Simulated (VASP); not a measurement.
Input of a VASP 6.6.1 run:

File INCAR:

```
ALGO = Normal
EDIFF = 1E-6
ENCUT = 520
GGA = CA
GGA_COMPAT = F
ISIF = 2
ISMEAR = -1
LASPH = T
LCHARG = T
LELF = T
LREAL = Auto
LVHAR = T
LWAVE = F
NBANDS = 88
NELECT = 130.0
NELM = 120
PREC = Accurate
SIGMA = 0.01
```

The input KPOINTS:

```
Automatic mesh
0
Gamma
  1 1 1
  0.25 0.25 0.25
```

POSCAR

```
Si16BC16
1.0
    6.1879230300      0.0000000600      0.0000000000
   -3.0939615600      5.3588985100      0.0000000000
    0.0000000000      0.0000000000     10.1287833600
Si C B
16 16 1
Direct
    0.3348976600      0.1671055100      0.9465063200
    0.1662123300      0.3344010000      0.4352261200
    0.0174479800      0.0102958000      0.6793373400
    0.0013441500      0.0009835300      0.1912634900
    0.3430153100      0.6713991000      0.9459473000
    0.1657277700      0.8316350300      0.4357665700
   -0.0006794500      0.5014042900      0.6852625500
    0.0007759900      0.5003482400      0.1872198300
    0.8297908800      0.1554579900      0.9452089400
    0.6685265300      0.3344294100      0.4360477900
    0.4921836500      0.0084388100      0.6803336000
    0.4993986400      0.0016906300      0.1911970500
    0.8325435100      0.6687482200      0.9464468500
    0.6664040300      0.8342910600      0.4369023200
    0.4918210900      0.4849949800      0.6798344000
    0.5001189300      0.5001565400      0.1911380300
    0.3342755800      0.1678502200      0.7550363400
    0.1663548200      0.3357899500      0.2518920200
    0.0016274900      0.0001390100      0.4989892400
    0.0061373700      0.0011871600      0.0072807300
    0.3431329700      0.6745247100      0.7542564000
    0.1649559200      0.8333156400      0.2522164600
    0.0010116800      0.4987432900      0.5019200700
    0.0016090200      0.4986058300      0.0027819900
    0.8285270400      0.1588004700      0.7530623500
    0.6678373800      0.3359890600      0.2522972900
    0.5000515100      0.0001250300      0.4995730200
    0.4989356100      0.0035204700      0.0062858400
    0.8294405000      0.6721263200      0.7548491000
    0.6658935400      0.8354860800      0.2521989300
    0.5005435500      0.4995742100      0.4991665700
    0.4989211300      0.4965281200      0.0066188700
    0.6704860100      0.8343555700      0.7938134500
```

Potentials or basis: VASP PAW LDA potentials, release 64 (Si, C, B).

Launch:

```console
$ cat potpaw_LDA.64/Si/POTCAR potpaw_LDA.64/C/POTCAR potpaw_LDA.64/B/POTCAR > POTCAR
$ mpirun -np 1 vasp_std > vasp.out
```

Task: Estimate the largest force.

Result: 0.287 eV/Å.

Forces in eV/Å, atoms in the order of the input:
```
Si  -0.098  0.064 -0.002
Si   0.097 -0.028  0.050
Si  -0.014 -0.036  0.038
Si  -0.123  0.093  0.027
Si  -0.106  0.013 -0.068
Si   0.093 -0.057 -0.020
Si   0.135 -0.034  0.013
Si  -0.144  0.056 -0.024
Si  -0.051  0.151  0.001
Si   0.058 -0.021 -0.067
Si  -0.001  0.032 -0.092
Si  -0.093  0.084 -0.058
Si  -0.124  0.033  0.040
Si   0.120 -0.062 -0.010
Si  -0.031  0.052  0.029
Si  -0.070  0.065 -0.013
C   -0.077  0.036 -0.069
C    0.116 -0.142  0.035
C   -0.121  0.040  0.021
C   -0.007 -0.001 -0.131
C    0.236 -0.146  0.075
C    0.207 -0.076  0.001
C   -0.195  0.172  0.004
C    0.018 -0.049  0.072
C    0.152 -0.116  0.150
C    0.122 -0.114  0.003
C   -0.118  0.068  0.034
C    0.061 -0.100  0.135
C   -0.146  0.109 -0.032
C    0.171 -0.100  0.016
C   -0.076  0.038  0.055
C    0.134 -0.041 -0.015
B   -0.121  0.017 -0.199
```

Caveat: the k points lie up to 0.59 Å⁻¹ apart; the cell carries a net charge on a neutralising background, which shifts energy and pressure.

Time and hardware: the LDA single point behind this (33 atoms in its input) took 5.4 min of wall time on one MPI rank of Intel Xeon 8481C. The host was shared, so the time is rough.
